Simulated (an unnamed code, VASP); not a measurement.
## MgSe: VASP beside the unnamed code

The input INCAR:

```
SYSTEM = MgSe
PREC = Accurate
ENCUT = 600
EDIFF = 1E-6
ISMEAR = 0
SIGMA = 0.05
LREAL = .False.
LASPH = .True.
NELM = 120
ALGO = Normal
ISIF = 2
LWAVE = .False.
LCHARG = .True.
LELF = .True.
LVHAR = .True.
NBANDS = 11
GGA_COMPAT = .False.
```

Contents of KPOINTS:

```
regular mesh
0
Gamma
  6 6 6
  0 0 0
```

File POSCAR:

```
MgSe
1.0
    3.3801222666      0.0000000000      0.0000000000
    0.0000000000      3.3801222666      0.0000000000
    0.0000000000      0.0000000000      3.3801222666
Mg Se
1 1
Direct
    0.0000000000      0.0000000000      0.0000000000
    0.5000000000      0.5000000000      0.5000000000
```

Input for the unnamed code:

```yaml
crystal:
  lattice:
    - [3.3801222666, 0.0, 0.0]
    - [0.0, 3.3801222666, 0.0]
    - [0.0, 0.0, 3.3801222666]
  atoms:
    - { symbol: Mg, position: [0.0, 0.0, 0.0] }
    - { symbol: Se, position: [0.5, 0.5, 0.5] }
basis:
  ecutwfc: 420
kpoints:
  mp_grid: { grid: [6, 6, 6] }
hamiltonian:
  xc: lda
scf:
  occupations: { method: gaussian, width: 0.05 }
output:
  forces: true
  stress: true
  eigenvalues: true
```

Alike in both runs: task single point; functional LDA; k mesh 6 × 6 × 6; occupations gaussian, width 0.05 eV; no spin polarisation.

|  | VASP | unnamed code |
| --- | --- | --- |
| version | VASP 6.6.1 | unnamed code |
| potentials or method | VASP PAW LDA potentials, release 64 (Mg, Se), cutoff 600 eV | scalar-relativistic, plane waves, PAW |
| valence electrons in the cell | 8 | 26 |

VASP gave:

| Quantity | Value |
| --- | --- |
| gap on the k mesh at the Fermi level (eV) | none |
| pressure (GPa) | -0.3 |

Question: Which values does the unnamed code return?

Answer: gap on the k mesh at the Fermi level (eV): none; pressure (GPa): 0.1.

LDA's correlation is that of Perdew and Zunger in VASP and of Perdew and Wang (1992) in the unnamed code. A gap of «none» marks a metal or a gap that the smearing closes. VASP's potentials hold 8 valence electrons a cell and the unnamed code's 26, so a difference there can come from the potentials and not from the codes.

Time and hardware:

- unnamed code: 1.5 s of wall time on 1 thread (processor not recorded), started by `dft run input.yaml --threads 1 --pin off --max-ram 1228MiB --backend cpu --events-out ev --progress --plain --runs-dir out`.

Each time is that of a single run on a host shared with other jobs, which can slow it. A run may also have computed things that aren't shown. The unnamed code was a development build.
